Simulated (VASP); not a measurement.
# ZrB2 (P3m1) in VASP: single point with LDA

Aim: the single point of ZrB2 with LDA.

All numbers are computed with VASP 6.6.1; they aren't measurements. Logs are shortened: lines on timing, memory, paths and dates and some standing lists are left out, and cuts for length are marked.

## Step 1: The cell of the first run

Symmetry: P3m1, No. 156, trigonal system. Conventional cell: a = 3.170 Å, b = 3.170 Å, c = 3.533 Å, α = 90.00°, β = 90.00°, γ = 120.00°. Zr (site symmetry 3m) has 12 B at 2.54 to 2.55 Å and 6 Zr at 3.17 Å within 3.3 Å. B (site symmetry 3m) has 3 B at 1.83 Å within 2.4 Å. B (site symmetry 3m) has 3 B at 1.83 Å within 2.4 Å.

## Step 2: Single point, LDA

The input, INCAR:

```
SYSTEM = ZrB2
  ALGO = Normal
  EDIFF = 1E-6
  ENCUT = 500
  GGA = CA
  GGA_COMPAT = .FALSE.
  ISIF = 2
  ISMEAR = -1
  LASPH = .TRUE.
  LCHARG = .FALSE.
  LREAL = .FALSE.
  LWAVE = .FALSE.
  NBANDS = 16
  NELM = 120
  PREC = Accurate
  SIGMA = 0.05
```

The input, KPOINTS:

```
k-points
0
G
  12 12 9
  0 0 0
```

The input, POSCAR:

```
ZrB2
1.0
    3.1700000000      0.0000000000      0.0000000000
   -1.5850000000      2.7453005300      0.0000000000
    0.0000000000      0.0000000000      3.5330000000
Zr B
1 2
Direct
    0.0000000000      0.0000000000      0.0000000000
    0.6666666667      0.3333333333      0.5000000000
    0.3333333333      0.6666666667      0.5028304557
```

Potentials or basis: VASP PAW LDA potentials, release 64 (Zr_sv, B).

Command:

```sh
> cat potpaw_LDA.64/Zr_sv/POTCAR potpaw_LDA.64/B/POTCAR > POTCAR
> mpirun -np 1 vasp_std > vasp.out
```

OUTCAR:

```text
SYSTEM = ZrB2
   EDIFF = 1E-6
   ENCUT = 500
   GGA = CA
   ISIF = 2
   ISMEAR = -1
   LASPH = .TRUE.
   LREAL = .FALSE.
   NELM = 120
   PREC = Accurate

 ion  position               nearest neighbor table
   1  0.000  0.000  0.000-   3 2.54   3 2.54   3 2.54   2 2.54   2 2.54   2 2.54   2 2.54   2 2.54
                             2 2.54   3 2.55   3 2.55   3 2.55
   2  0.667  0.333  0.500-   3 1.83   3 1.83   3 1.83   1 2.54   1 2.54   1 2.54   1 2.54   1 2.54
                             1 2.54
   3  0.333  0.667  0.503-   2 1.83   2 1.83   2 1.83   1 2.54   1 2.54   1 2.54   1 2.55   1 2.55
                             1 2.55

  LATTYP: Found a hexagonal cell.
 ALAT       =     3.1700000000
 C/A-ratio  =     1.1145110410

  Lattice vectors:

 A1 = (   3.1700000000,   0.0000000000,   0.0000000000)
 A2 = (  -1.5850000000,   2.7453005300,   0.0000000000)
 A3 = (   0.0000000000,   0.0000000000,   3.5330000000)

Analysis of symmetry for initial positions (statically):
=====================================================================
 Subroutine PRICEL returns:
 Original cell was already a primitive cell.

 Routine SETGRP: Setting up the symmetry group for a
 hexagonal supercell.

 Subroutine GETGRP returns: Found  6 space group operations
 (whereof  6 operations were pure point group operations)
 out of a pool of 24 trial point group operations.

The static configuration has the point symmetry C_3v.

Analysis of symmetry for dynamics (positions and initial velocities):
=====================================================================
 Subroutine PRICEL returns:
 Original cell was already a primitive cell.

 Routine SETGRP: Setting up the symmetry group for a
 hexagonal supercell.

 Subroutine GETGRP returns: Found  6 space group operations
 (whereof  6 operations were pure point group operations)
 out of a pool of 24 trial point group operations.

The dynamic configuration has the point symmetry C_3v.

 Subroutine INISYM returns: Found  6 space group operations
 (whereof  6 operations are pure point group operations),
 and found     1 'primitive' translations

----------------------------------------------------------------------------------------

                                     Primitive cell

  volume of cell :      30.7463

  direct lattice vectors                    reciprocal lattice vectors
     3.170000000  0.000000000  0.000000000     0.315457413  0.182129422  0.000000000
    -1.585000000  2.745300530  0.000000000     0.000000000  0.364258845  0.000000000
     0.000000000  0.000000000  3.533000000     0.000000000  0.000000000  0.283045570

  length of vectors
     3.170000000  3.170000000  3.533000000     0.364258845  0.364258845  0.283045570

  position of ions in fractional coordinates (direct lattice)
     0.000000000  0.000000000  0.000000000
     0.666666667  0.333333333  0.500000000
     0.333333333  0.666666667  0.502830456

  ion indices of the primitive-cell ions
   primitive index   ion index
                 1           1
                 2           2
                 3           3

----------------------------------------------------------------------------------------

 KPOINTS: k-points

Automatic generation of k-mesh.
 Grid dimensions read from file:
 generate k-points for:   12   12    9

 Generating k-lattice:

  Cartesian coordinates                     Fractional coordinates (reciprocal lattice)
     0.026288118  0.015177452  0.000000000     0.083333333  0.000000000  0.000000000
     0.000000000  0.030354904  0.000000000     0.000000000  0.083333333  0.000000000
     0.000000000  0.000000000  0.031449508     0.000000000  0.000000000  0.111111111

  Length of vectors
     0.030354904  0.030354904  0.031449508

  Shift w.r.t. Gamma in fractional coordinates (k-lattice)
     0.000000000  0.000000000  0.000000000

 Subroutine IBZKPT returns following result:
 ===========================================

 Found    143 irreducible k-points:

 Following reciprocal coordinates:
            Coordinates               Weight
  0.000000  0.000000  0.000000      1.000000
  0.083333  0.000000  0.000000      6.000000
  0.166667  0.000000  0.000000      6.000000
  0.250000 -0.000000  0.000000      6.000000
  0.333333 -0.000000  0.000000      6.000000
  0.416667  0.000000  0.000000      6.000000
[... 16 lines left out ...]
  0.166667  0.000000  0.111111      6.000000
  0.000000  0.166667  0.111111      6.000000
 [... further k-points ...]
   k-points           NKPTS =    143   k-points in BZ     NKDIM =    143   number of bands    NBANDS=     16
   number of dos      NEDOS =    301   number of ions     NIONS =      3
   total plane-waves  NPLWV =  16128
   dimension x,y,z NGX =    24 NGY =   24 NGZ =   28
   dimension x,y,z NGXF=    48 NGYF=   48 NGZF=   56
   ions per type =               1   2
   NGX,Y,Z   is equivalent  to a cutoff of  12.59, 12.59, 13.18 a.u.
   NGXF,Y,Z  is equivalent  to a cutoff of  25.17, 25.17, 26.35 a.u.
 SYSTEM =  ZrB2
   PREC   = accura    normal or accurate (medium, high low for compatibility)
   ISTART =      0    job   : 0-new  1-cont  2-samecut
   ICHARG =      2    charge: 1-file 2-atom 10-const
   ISPIN  =      1    spin polarized calculation?
   LNONCOLLINEAR =      F non collinear calculations
   LSORBIT =      F    spin-orbit coupling
   LASPH  =      T    aspherical Exc in radial PAW
   ENCUT  =  500.0 eV  36.75 Ry    6.06 a.u.   5.78  5.78  6.44*2*pi/ulx,y,z
   NELM   =    120;   NELMIN=  2; NELMDL= -5     # of ELM steps
   EDIFF  = 0.1E-05   stopping-criterion for ELM
   LREAL  =      F    real-space projection
   EDIFFG = 0.1E-04   stopping-criterion for IOM
   NSW    =      0    number of steps for IOM
   IBRION =     -1    ionic relax: 0-MD 1-quasi-New 2-CG
   NFREE  =      0    steps in history (QN), initial steepest desc. (CG)
   ISIF   =      2    stress and relaxation
   ISYM   =      2    0-nonsym 1-usesym 2-fastsym
   POTIM  = 0.5000    time-step for ionic-motion
   TEBEG  =    0.0;   TEEND  =   0.0 temperature during run
   PSTRESS=    0.0 pullay stress
   NELECT =      18.0000    total number of electrons
   NUPDOWN=      -1.0000    fix difference up-down
   EMIN   =  10.00;   EMAX   =-10.00  energy-range for DOS
   EFERMI =   0.00;   METHOD = LEGACY
   ISMEAR =    -1;   SIGMA  =   0.05  broadening in eV -4-tet -1-fermi 0-gaus
   EFERMI_NEDOS =   21; number of points for ismear=-14 and -15
   IALGO  =     38    algorithm
   IMIX   =      4    mixing-type and parameters
     AMIX     =   0.40;   BMIX     =  1.00
     AMIX_MAG =   1.60;   BMIX_MAG =  1.00
  volume/ion in A,a.u.               =      10.25        69.16
  Fermi-wavevector in a.u.,A,eV,Ry     =   1.369519  2.588016 25.518847  1.875582
  Thomas-Fermi vector in A             =   2.495387
   LORBIT       =      0    0 simple, 1 ext, 2 COOP (PROOUT), +10 PAW based schemes
   GGA     = CA    functional components
   LHFCALC =     F    Hartree Fock is set to
   AEXX    =    0.0000 exact exchange contribution
   IVDW    =     0    specifies the selected vdW correction
   LEPSILON=     F    determine dielectric tensor
   LRPA    =     F    only Hartree local field effects (RPA)
 non-spin polarized calculation
  energy-cutoff  :      500.00
  volume of cell :       30.75
 maximum number of plane-waves:       792
   NGX = 11   NGY = 11   NGZ = 13

 number of electron      18.0000000 magnetization

 Free energy of the ion-electron system (eV)
  ---------------------------------------------------
  ext. energy  EPLUGINS =         0.00000000
  ---------------------------------------------------
  free energy    TOTEN  =       -27.45787910 eV

  energy without entropy =      -27.45588628  energy(sigma->0) =      -27.45688269

 E-fermi :  10.5302     XC(G=0): -12.5866

 val. band max:       10.3788722466   @ k =   0.0833   0.0833   0.3333
 cond. band min:      10.5316588825   @ k =   0.1667   0.1667   0.1111
 fundamental gap:      0.1527866359
 Fermi energy:        10.5301607944

 k-point     1 :       0.0000    0.0000    0.0000
  band No.  band energies     occupation
      1     -37.8871      2.00000
      2     -16.2316      2.00000
      3     -15.6648      2.00000
      4     -15.6648      2.00000
      5      -2.1007      2.00000
      6       7.8364      2.00000
[... 8 lines left out ...]
     15      15.6146      0.00000
     16      15.6146      0.00000

 k-point     2 :       0.0833    0.0000    0.0000
  band No.  band energies     occupation
      1     -37.8792      2.00000
      2     -16.2200      2.00000
      3     -15.7335      2.00000
      4     -15.6797      2.00000
      5      -1.9620      2.00000
      6       7.4427      2.00000
[... 8 lines left out ...]
     15      16.1570      0.00000
     16      16.5034      0.00000

 k-point     3 :       0.1667    0.0000    0.0000
  band No.  band energies     occupation
      1     -37.8576      2.00000
      2     -16.1880      2.00000
      3     -15.9169      2.00000
      4     -15.7202      2.00000
      5      -1.5624      2.00000
      6       6.5052      2.00000
[... 8 lines left out ...]
     15      17.1940      0.00000
     16      17.4504      0.00000

 k-point     4 :       0.2500   -0.0000    0.0000
  band No.  band energies     occupation
      1     -37.8278      2.00000
      2     -16.1588      2.00000
      3     -16.1439      2.00000
      4     -15.7748      2.00000
      5      -0.9417      2.00000
      6       5.3625      2.00000
[... 8 lines left out ...]
     15      17.5625      0.00000
     16      19.2743      0.00000
[... 324 lines left out ...]
 k-point    22 :       0.0000    0.0833    0.1111
  band No.  band energies     occupation
      1     -37.8769      2.00000
      2     -16.2642      2.00000
      3     -15.7300      2.00000
      4     -15.6766      2.00000
      5      -1.7848      2.00000
      6       6.8817      2.00000
[... 8 lines left out ...]
     15      16.6036      0.00000
     16      17.0772      0.00000

 k-point    23 :       0.1667    0.0000    0.1111
  band No.  band energies     occupation
      1     -37.8553      2.00000
      2     -16.2309      2.00000
      3     -15.9122      2.00000
      4     -15.7167      2.00000
      5      -1.4035      2.00000
      6       6.4852      2.00000
[... 8 lines left out ...]
     15      17.3240      0.00000
     16      18.0135      0.00000

 k-point    24 :       0.0000    0.1667    0.1111
  band No.  band energies     occupation
      1     -37.8553      2.00000
      2     -16.2309      2.00000
      3     -15.9122      2.00000
      4     -15.7167      2.00000
      5      -1.4035      2.00000
      6       6.4759      2.00000
[... 8 lines left out ...]
     15      17.3130      0.00000
     16      17.9584      0.00000

 [... further k-points ...]

------------------------ aborting loop because EDIFF is reached ----------------------------------------

  FORCE on cell =-STRESS in cart. coord.  units (eV):
  Direction    XX          YY          ZZ          XY          YZ          ZX
  --------------------------------------------------------------------------------------
  -------------------------------------------------------------------------------------
  Total       -1.6441836     -1.6441836     -1.5149799      0.0000000      0.0000000      0.0000000
  in kB      -85.6777590    -85.6777590    -78.9450037      0.0000000      0.0000000      0.0000000
  external PRESSURE =     -83.4335072 kB  Pullay stress =       0.0000000 kB

 VOLUME and BASIS-vectors are now :
 -----------------------------------------------------------------------------
  energy-cutoff  :      500.00
  volume of cell :       30.75
      direct lattice vectors                 reciprocal lattice vectors
     3.170000000  0.000000000  0.000000000     0.315457413  0.182129422  0.000000000
    -1.585000000  2.745300530  0.000000000     0.000000000  0.364258845  0.000000000
     0.000000000  0.000000000  3.533000000     0.000000000  0.000000000  0.283045570

 POSITION                                       TOTAL-FORCE (eV/Angst)
 -----------------------------------------------------------------------------------
      0.00000      0.00000      0.00000        -0.000000      0.000000      0.067960
      1.58500      0.91510      1.76650         0.000000      0.000000      0.026978
     -0.00000      1.83020      1.77650        -0.000000      0.000000     -0.094938
 -----------------------------------------------------------------------------------
    total drift:                                0.000000     -0.000000     -0.000002

  FREE ENERGIE OF THE ION-ELECTRON SYSTEM (eV)
  ---------------------------------------------------
  free  energy   TOTEN  =       -27.4578790953 eV

  energy  without entropy=      -27.4558862802  energy(sigma->0) =      -27.45688269
```

Run time: 46 s. Hardware: 1 thread of Intel Xeon 8481C, shared host; peak memory 0.18 GiB.

Results:

```yaml
Free_energy: -27.4579 eV
Pressure: -8.3 GPa
Largest_force: 0.095 eV/Å
Band_gap_on_the_k_mesh: zero (bands 9 and 10 overlap by 1.29 eV)
```

Forces on the atoms (eV/Å):
```
Zr   0.000  0.000  0.068
B    0.000  0.000  0.027
B    0.000  0.000 -0.095
```

Stress tensor (GPa, compression positive):
```
-8.57  0.00  0.00
 0.00 -8.57  0.00
 0.00  0.00 -7.89
```

Caveat: the cell stands under tension.

The gap in the log of VASP goes by the Fermi energy; the results here count the filled bands.